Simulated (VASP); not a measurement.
Wanted: the native input for a VASP 6.6.1 run.

```yaml
Task: relaxation of cell and atoms
Functional: PBE
Potentials_or_basis: VASP PAW PBE potentials, release 64 (Ca_sv, As_d)
Cutoff: 510 eV
k_mesh: 6 × 6 × 2
Occupations: gaussian, width 0.1 eV
Spin: no spin polarisation
Dipole_correction: no
Further_INCAR_settings: ALGO = Normal; EDIFF = 1e-07; IBRION = 2; EDIFFG = -0.04; NSW = 90; ISIF = 3
```

The structure of Ca3As2 lies in POSCAR:

```
Ca3As2
1.0
    5.2182421200      0.0000000000      0.0000000000
   -2.6091210600      4.5191302400      0.0000000000
    0.0000000000      0.0000000000      8.0273760100
Ca As
3 2
Direct
    0.5000000000      0.0000000000      0.0000000000
    0.0000000000      0.5000000000      0.0000000000
    0.5000000000      0.5000000000      0.0000000000
    0.0000000000      0.0000000000      0.1807863200
    0.0000000000      0.0000000000      0.8192136800
```

The cell was generated, and may not be a known phase.

These files were run (other wordings do the same):

INCAR

```
SYSTEM = Ca3As2
ALGO     = Normal         ! electronic algorithm
EDIFF    = 1E-7           ! SCF threshold, eV
EDIFFG   = -0.04          ! ionic threshold
ENCUT    = 510            ! plane-wave cutoff, eV
GGA      = PE             ! functional
GGA_COMPAT= .False.      
IBRION   = 2              ! ionic algorithm
ISIF     = 3              ! what is computed and relaxed
ISMEAR   = 0              ! smearing method
LASPH    = .True.         ! aspherical terms in the spheres
LCHARG   = .False.        ! write CHGCAR
LREAL    = .False.        ! projectors in reciprocal space
LWAVE    = .False.        ! write WAVECAR
NELM     = 120            ! most SCF steps
NELMIN   = 4            
NSW      = 90             ! ionic steps
PREC     = Accurate       ! precision mode
SIGMA    = 0.1            ! smearing width, eV
```

KPOINTS

```
k-points
0
Gamma
  6 6 2
  0 0 0
```

Potentials or basis: VASP PAW PBE potentials, release 64 (Ca_sv, As_d).

Command:

```sh
$ cat potpaw_PBE.64/Ca_sv/POTCAR potpaw_PBE.64/As_d/POTCAR > POTCAR
$ mpirun -np 1 vasp_std > vasp.out
```

It gave:

```yaml
Relaxed_volume: 49.56 Å³/atom
Relaxed_cell: a = 6.158 Å, b = 6.158 Å, c = 7.545 Å, α = 90.00°, β = 90.00°, γ = 120.00°
Space_group_after_relaxing_to_0.1_Å: P6/mmm (No. 191)
Energy_gained_by_relaxing: 584.9 meV/atom
Ionic_steps: 7
Pressure_after_relaxing: 0.0 GPa
Largest_force_after_relaxing: 0.005 eV/Å
Band_gap_on_the_k_mesh: zero (bands 30 and 31 overlap by 0.02 eV)
```

Caveat: the k points lie up to 0.42 Å⁻¹ apart in the final cell; the volume moved by over 15 % at a fixed basis, so the end points are rough; semilocal functionals underestimate gaps, and a narrow one can read as zero.

Run time: 17 min on 1 thread of AMD EPYC 7571 (shared host), peak memory 0.31 GiB.
